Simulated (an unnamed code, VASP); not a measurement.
**InP in VASP and in the unnamed code**

```
In P
1.0
     0.00000    2.92823    2.92823
     2.92823    0.00000    2.92823
     2.92823    2.92823    0.00000
In P
1 1
Direct
  0.00000 0.00000 0.00000
  0.75000 0.75000 0.75000
```

Alike in both runs: task single point; functional LDA; k mesh 8 × 8 × 8; no spin polarisation.

```csv
,VASP,unnamed code
version,VASP 6.6.1,unnamed code
potentials or method,"VASP PAW LDA potentials, release 64 (In_d, P)","PAW with the unnamed code's default frozen-core files, scalar-relativistic"
plane-wave cutoff (eV),500,420
occupations,"gaussian, width 0.01 eV",fixed
valence electrons in the cell,18,18
```

|  | VASP | unnamed code | unnamed code less VASP |
| --- | --- | --- | --- |
| gap on the k mesh at the Fermi level (eV) | 0.52 | 0.49 | -0.029 |
| pressure (GPa) | -1.0 | -1.1 | -0.02 |

LDA's correlation is that of Perdew and Zunger in VASP and of Perdew and Wang (1992) in the unnamed code.

Time and hardware:

|  | VASP | unnamed code |
| --- | --- | --- |
| wall time | not given | 3.2 s |
| run on | 1 core | 1 thread |
| processor | Intel Xeon Platinum 8259CL (Skylake/Cascade Lake) | Arm Neoverse V2 |
| launch command | `mpirun -np 1 vasp_std > vasp.out` | `dft run input.yaml --threads 1 --pin off --max-ram 3072MiB --backend cpu --events-out ev --progress --plain --runs-dir out` |

Each run was timed once on a host shared with other jobs, which can slow it. A time includes anything else that the run computed. The unnamed code was a development build.
